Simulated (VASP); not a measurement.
Runs of VASP 6.6.1 on ZnIF. The structure is that of space group P3m1 (No. 156), or close to it. The cells are those of the table. 

```csv
level,potentials or basis,cell,smearing,gap on the mesh (eV),largest force (eV/Å)
PBE,"VASP PAW PBE potentials, release 64 (Zn, F, I)","a = 3.754, b = 3.754, c = 28.862 Å, angles 90.0, 90.0, 120.0°, 3 atoms",fermi-dirac 0.02 eV,1.40,0.02
PBEsol,"VASP PAW PBE potentials, release 64 (Zn, F, I)","a = 3.679, b = 3.679, c = 28.862 Å, angles 90.0, 90.0, 120.0°, 3 atoms",fermi-dirac 0.02 eV,(c),0.02
LDA,"VASP PAW LDA potentials, release 64 (Zn, F, I)","a = 3.716, b = 3.716, c = 28.862 Å, angles 90.0, 90.0, 120.0°, 3 atoms",gaussian 0.01 eV,1.18,0.40
PBE,"VASP PAW PBE potentials, release 64 (Zn, F, I)","a = 3.716, b = 3.716, c = 28.862 Å, angles 90.0, 90.0, 120.0°, 3 atoms",fermi-dirac 0.02 eV,1.34,(b)
LDA,"VASP PAW LDA potentials, release 64 (Zn, F, I)","a = 3.631, b = 3.631, c = 28.862 Å, angles 90.0, 90.0, 120.0°, 3 atoms",fermi-dirac 0.02 eV,1.01,(a)
```

Alike in all rows: task single point; no spin polarisation; k mesh 12 × 12 × 1; cutoff (eV) 520.

Fill in the values left out.

(a) 0.03; (b) 0.21; (c) 1.25.

Caveats: spin-orbit coupling is left out, which moves the levels of the heavy elements; the PAW data sets were made with another functional, which shifts forces and pressure a little (some runs).

A k mesh can miss the band edges, and the runs leave out spin-orbit coupling on I.

Wall-clock times with 3 atoms in the input: LDA single point (2 runs), 2.4 min each; PBEsol single point, 2.4 min; PBE single point (2 runs), 2.5 to 2.8 min each. They ran on one MPI rank of Intel Xeon 6975P-C (Granite Rapids). Launch command: `mpirun -np 1 vasp_std > vasp.out`. Each time covers all that its run computed. The hosts were shared with other jobs, which can slow a run.
